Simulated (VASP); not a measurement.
# Li (Im-3m) in VASP: single point with PBEsol

Aim: the single point of Li with PBEsol.

Everything below comes from runs of VASP 6.6.1. Logs are shortened: lines on timing, memory, paths and dates and some standing lists are left out, and cuts for length are marked.

**1. The cell of the first run**

Symmetry: Im-3m, No. 229, cubic system. The conventional cell has a = 3.434 Å, b = 3.434 Å, c = 3.434 Å, α = 90.00°, β = 90.00°, γ = 90.00°. Within 3.9 Å of Li (site symmetry m-3m) lie 14 Li at 2.97 to 3.43 Å.

**2. Single point, PBEsol**

Contents of POSCAR:

```
Li
1.0
   -1.7170491874      1.7170491874      1.7170491874
    1.7170491874     -1.7170491874      1.7170491874
    1.7170491874      1.7170491874     -1.7170491874
Li
1
Direct
    0.0000000000      0.0000000000      0.0000000000
```

Contents of INCAR.step1:

```
SYSTEM = Li
PREC = Accurate
ENCUT = 650
EDIFF = 1E-6
ISMEAR = 0
SIGMA = 0.1
LREAL = .False.
LASPH = .True.
NELM = 120
ALGO = Normal
ISIF = 2
LWAVE = .False.
LCHARG = .True.
GGA = PS
NBANDS = 8
GGA_COMPAT = .False.
NEDOS = 2001
LORBIT = 11
```

Contents of KPOINTS.step1:

```
regular mesh
0
Gamma
  18 18 18
  0 0 0
```

Contents of INCAR.step2:

```
SYSTEM = Li
PREC = Accurate
ENCUT = 650
EDIFF = 1E-6
ISMEAR = -5
SIGMA = 0.1
LREAL = .False.
LASPH = .True.
NELM = 120
ALGO = Normal
ISIF = 2
LWAVE = .False.
LCHARG = .False.
GGA = PS
LORBIT = 11
NBANDS = 8
NEDOS = 1001
ICHARG = 11
GGA_COMPAT = .False.
```

Contents of KPOINTS.step2:

```
regular mesh
0
Gamma
  27 27 27
  0 0 0
```

Potentials or basis: VASP PAW PBE potentials, release 64 (Li_sv).

Run with:

```console
cat potpaw_PBE.64/Li_sv/POTCAR > POTCAR
cp INCAR.step1 INCAR
cp KPOINTS.step1 KPOINTS
mpirun -np 1 vasp_std > vasp.out
cp INCAR.step2 INCAR
cp KPOINTS.step2 KPOINTS
mpirun -np 1 vasp_std > vasp.out
```

OUTCAR:

```text
SYSTEM = Li
   PREC = Accurate
   ENCUT = 650
   EDIFF = 1E-6
   ISMEAR = -5
   LREAL = .False.
   LASPH = .True.
   NELM = 120
   ISIF = 2
   GGA = PS
   LORBIT = 11
   ICHARG = 11

 ion  position               nearest neighbor table
   1  0.000  0.000  0.000-

  LATTYP: Found a body centered cubic cell.
 ALAT       =     3.4340983748

  Lattice vectors:

 A1 = (  -1.7170491874,   1.7170491874,   1.7170491874)
 A2 = (   1.7170491874,  -1.7170491874,   1.7170491874)
 A3 = (   1.7170491874,   1.7170491874,  -1.7170491874)

Analysis of symmetry for initial positions (statically):
=====================================================================
 Subroutine PRICEL returns:
 Original cell was already a primitive cell.

 Routine SETGRP: Setting up the symmetry group for a
 body centered cubic supercell.

 Subroutine GETGRP returns: Found 48 space group operations
 (whereof 48 operations were pure point group operations)
 out of a pool of 48 trial point group operations.

The static configuration has the point symmetry O_h .

Analysis of symmetry for dynamics (positions and initial velocities):
=====================================================================
 Subroutine PRICEL returns:
 Original cell was already a primitive cell.

 Routine SETGRP: Setting up the symmetry group for a
 body centered cubic supercell.

 Subroutine GETGRP returns: Found 48 space group operations
 (whereof 48 operations were pure point group operations)
 out of a pool of 48 trial point group operations.

The dynamic configuration has the point symmetry O_h .

 Subroutine INISYM returns: Found 48 space group operations
 (whereof 48 operations are pure point group operations),
 and found     1 'primitive' translations

----------------------------------------------------------------------------------------

                                     Primitive cell

  volume of cell :      20.2492

  direct lattice vectors                    reciprocal lattice vectors
    -1.717049187  1.717049187  1.717049187     0.000000000  0.291197249  0.291197249
     1.717049187 -1.717049187  1.717049187     0.291197249  0.000000000  0.291197249
     1.717049187  1.717049187 -1.717049187     0.291197249  0.291197249  0.000000000

  length of vectors
     2.974016432  2.974016432  2.974016432     0.411815099  0.411815099  0.411815099

  position of ions in fractional coordinates (direct lattice)
     0.000000000  0.000000000  0.000000000

  ion indices of the primitive-cell ions
   primitive index   ion index
                 1           1

----------------------------------------------------------------------------------------

 KPOINTS: regular mesh

Automatic generation of k-mesh.
 Grid dimensions read from file:
 generate k-points for:   27   27   27

 Generating k-lattice:

  Cartesian coordinates                     Fractional coordinates (reciprocal lattice)
     0.000000000  0.010785083  0.010785083     0.037037037  0.000000000  0.000000000
     0.010785083  0.000000000  0.010785083     0.000000000  0.037037037  0.000000000
     0.010785083  0.010785083  0.000000000     0.000000000  0.000000000  0.037037037

  Length of vectors
     0.015252411  0.015252411  0.015252411

  Shift w.r.t. Gamma in fractional coordinates (k-lattice)
     0.000000000  0.000000000  0.000000000

 TETIRR: Found  23679 inequivalent tetrahedra from   118098

 Subroutine IBZKPT returns following result:
 ===========================================

 Found    560 irreducible k-points:

 Following reciprocal coordinates:
            Coordinates               Weight
  0.000000  0.000000  0.000000      1.000000
  0.037037  0.000000  0.000000     12.000000
  0.074074  0.000000  0.000000     12.000000
  0.111111  0.000000  0.000000     12.000000
  0.148148  0.000000  0.000000     12.000000
  0.185185  0.000000  0.000000     12.000000
[... 16 lines left out ...]
  0.333333  0.037037  0.000000     48.000000
  0.370370  0.037037  0.000000     48.000000
 [... further k-points ...]
   k-points           NKPTS =    560   k-points in BZ     NKDIM =    560   number of bands    NBANDS=      8
   number of dos      NEDOS =   1001   number of ions     NIONS =      1
   total plane-waves  NPLWV =  21952
   dimension x,y,z NGX =    28 NGY =   28 NGZ =   28
   dimension x,y,z NGXF=    56 NGYF=   56 NGZF=   56
   ions per type =               1
   NGX,Y,Z   is equivalent  to a cutoff of  15.65, 15.65, 15.65 a.u.
   NGXF,Y,Z  is equivalent  to a cutoff of  31.30, 31.30, 31.30 a.u.
 SYSTEM =  Li
   PREC   = accura    normal or accurate (medium, high low for compatibility)
   ISTART =      0    job   : 0-new  1-cont  2-samecut
   ICHARG =     11    charge: 1-file 2-atom 10-const
   ISPIN  =      1    spin polarized calculation?
   LNONCOLLINEAR =      F non collinear calculations
   LSORBIT =      F    spin-orbit coupling
   LASPH  =      T    aspherical Exc in radial PAW
   ENCUT  =  650.0 eV  47.77 Ry    6.91 a.u.   6.18  6.18  6.18*2*pi/ulx,y,z
   NELM   =    120;   NELMIN=  2; NELMDL=  0     # of ELM steps
   EDIFF  = 0.1E-05   stopping-criterion for ELM
   LREAL  =      F    real-space projection
   EDIFFG = 0.1E-04   stopping-criterion for IOM
   NSW    =      0    number of steps for IOM
   IBRION =     -1    ionic relax: 0-MD 1-quasi-New 2-CG
   NFREE  =      0    steps in history (QN), initial steepest desc. (CG)
   ISIF   =      2    stress and relaxation
   ISYM   =      2    0-nonsym 1-usesym 2-fastsym
   POTIM  = 0.5000    time-step for ionic-motion
   TEBEG  =    0.0;   TEEND  =   0.0 temperature during run
   PSTRESS=    0.0 pullay stress
   NELECT =       3.0000    total number of electrons
   NUPDOWN=      -1.0000    fix difference up-down
   EMIN   =  10.00;   EMAX   =-10.00  energy-range for DOS
   EFERMI =   0.00;   METHOD = LEGACY
   ISMEAR =    -5;   SIGMA  =   0.10  broadening in eV -4-tet -1-fermi 0-gaus
   EFERMI_NEDOS =   21; number of points for ismear=-14 and -15
   IALGO  =     38    algorithm
   IMIX   =      4    mixing-type and parameters
     AMIX     =   0.40;   BMIX     =  1.00
     AMIX_MAG =   1.60;   BMIX_MAG =  1.00
  volume/ion in A,a.u.               =      20.25       136.65
  Fermi-wavevector in a.u.,A,eV,Ry     =   0.866255  1.636985 10.209785  0.750398
  Thomas-Fermi vector in A             =   1.984618
   LORBIT       =     11    0 simple, 1 ext, 2 COOP (PROOUT), +10 PAW based schemes
   GGA     = PS    functional components
   LHFCALC =     F    Hartree Fock is set to
   AEXX    =    0.0000 exact exchange contribution
   IVDW    =     0    specifies the selected vdW correction
   LEPSILON=     F    determine dielectric tensor
   LRPA    =     F    only Hartree local field effects (RPA)
 non-spin polarized calculation
 Fermi weights with tetrahedron method with Bloechl corrections
  energy-cutoff  :      650.00
  volume of cell :       20.25
 maximum number of plane-waves:       780
 NGX is ok and might be reduce to    28

 number of electron       3.0000004 magnetization

 Free energy of the ion-electron system (eV)
  ---------------------------------------------------
  ext. energy  EPLUGINS =         0.00000000
  ---------------------------------------------------
  free energy    TOTEN  =        -1.96635802 eV

  energy without entropy =       -1.96635802  energy(sigma->0) =       -1.96635802

 E-fermi :   0.6509     XC(G=0):  -7.0207

 val. band max:        0.6427552486   @ k =   0.2963   0.1481   0.0741
 cond. band min:       0.6510630148   @ k =  -0.3704   0.4815   0.0370
 fundamental gap:      0.0083077661
 Fermi energy:         0.6508683838

 k-point     1 :       0.0000    0.0000    0.0000
  band No.  band energies     occupation
      1     -45.2761      2.00000
      2      -2.9319      2.00000
      3      15.2700      0.00000
      4      15.2700      0.00000
      5      15.2700      0.00000
      6      19.9981      0.00000
      7      19.9981      0.00000
      8      19.9981      0.00000

 k-point     2 :       0.0370    0.0000    0.0000
  band No.  band energies     occupation
      1     -45.2759      2.00000
      2      -2.9059      2.00000
      3      15.0945      0.00000
      4      15.1260      0.00000
      5      15.2237      0.00000
      6      19.4755      0.00000
      7      19.5394      0.00000
      8      20.2099      0.00000

 k-point     3 :       0.0741    0.0000    0.0000
  band No.  band energies     occupation
      1     -45.2749      2.00000
      2      -2.8274      2.00000
      3      14.5553      0.00000
      4      14.7567      0.00000
      5      15.0868      0.00000
      6      18.5936      0.00000
      7      18.7947      0.00000
      8      20.1369      0.00000

 k-point     4 :       0.1111    0.0000    0.0000
  band No.  band energies     occupation
      1     -45.2736      2.00000
      2      -2.6975      2.00000
      3      13.6800      0.00000
      4      14.2735      0.00000
      5      14.8676      0.00000
      6      17.9869      0.00000
      7      18.0606      0.00000
      8      19.8979      0.00000

 k-point     5 :       0.1481    0.0000    0.0000
  band No.  band energies     occupation
      1     -45.2719      2.00000
      2      -2.5157      2.00000
      3      12.5886      0.00000
      4      13.7566      0.00000
      5      14.5845      0.00000
      6      17.3791      0.00000
      7      17.6371      0.00000
      8      19.8227      0.00000
[... 177 lines left out ...]
 k-point    22 :       0.2963    0.0370   -0.0000
  band No.  band energies     occupation
      1     -45.2617      2.00000
      2      -1.0465      2.00000
      3       7.4104      0.00000
      4      11.6913      0.00000
      5      12.8742      0.00000
      6      15.5178      0.00000
      7      17.4666      0.00000
      8      21.0161      0.00000

 k-point    23 :       0.3333    0.0370    0.0000
  band No.  band energies     occupation
      1     -45.2596      2.00000
      2      -0.5981      2.00000
      3       6.4030      0.00000
      4      11.4100      0.00000
      5      12.6210      0.00000
      6      15.2248      0.00000
      7      17.5617      0.00000
      8      21.5059      0.00000

 k-point    24 :       0.3704    0.0370    0.0000
  band No.  band energies     occupation
      1     -45.2579      2.00000
      2      -0.1234      2.00000
      3       5.4893      0.00000
      4      11.1893      0.00000
      5      12.4195      0.00000
      6      14.9952      0.00000
      7      17.6647      0.00000
      8      22.0392      0.00000

 [... further k-points ...]

------------------------ aborting loop because EDIFF is reached ----------------------------------------

  FORCE on cell =-STRESS in cart. coord.  units (eV):
  Direction    XX          YY          ZZ          XY          YZ          ZX
  --------------------------------------------------------------------------------------
  -------------------------------------------------------------------------------------
  Total       -0.0238772     -0.0238772     -0.0238772      0.0000000      0.0000000     -0.0000000
  in kB       -1.8892321     -1.8892321     -1.8892321      0.0000000      0.0000000     -0.0000000
  external PRESSURE =      -1.8892321 kB  Pullay stress =       0.0000000 kB

 VOLUME and BASIS-vectors are now :
 -----------------------------------------------------------------------------
  energy-cutoff  :      650.00
  volume of cell :       20.25
      direct lattice vectors                 reciprocal lattice vectors
    -1.717049187  1.717049187  1.717049187     0.000000000  0.291197249  0.291197249
     1.717049187 -1.717049187  1.717049187     0.291197249  0.000000000  0.291197249
     1.717049187  1.717049187 -1.717049187     0.291197249  0.291197249  0.000000000

 POSITION                                       TOTAL-FORCE (eV/Angst)
 -----------------------------------------------------------------------------------
      0.00000      0.00000      0.00000         0.000000     -0.000000     -0.000000
 -----------------------------------------------------------------------------------
    total drift:                                0.000000     -0.000000      0.000000

  FREE ENERGIE OF THE ION-ELECTRON SYSTEM (eV)
  ---------------------------------------------------
  free  energy   TOTEN  =        -1.9663580175 eV

  energy  without entropy=       -1.9663580175  energy(sigma->0) =       -1.96635802

 total charge

# of ion       s       p       d       tot
------------------------------------------
    1        2.033   0.045   0.000   2.078
```

It took 1.8 min on 1 thread of Intel Xeon (Emerald Rapids), shared host; peak memory 0.24 GiB.

Results:

```yaml
Valence_electrons_inside_the_program's_atomic_spheres: Li 2.08
```

Caveat: the PAW data sets were made with another functional, which shifts forces and pressure a little.
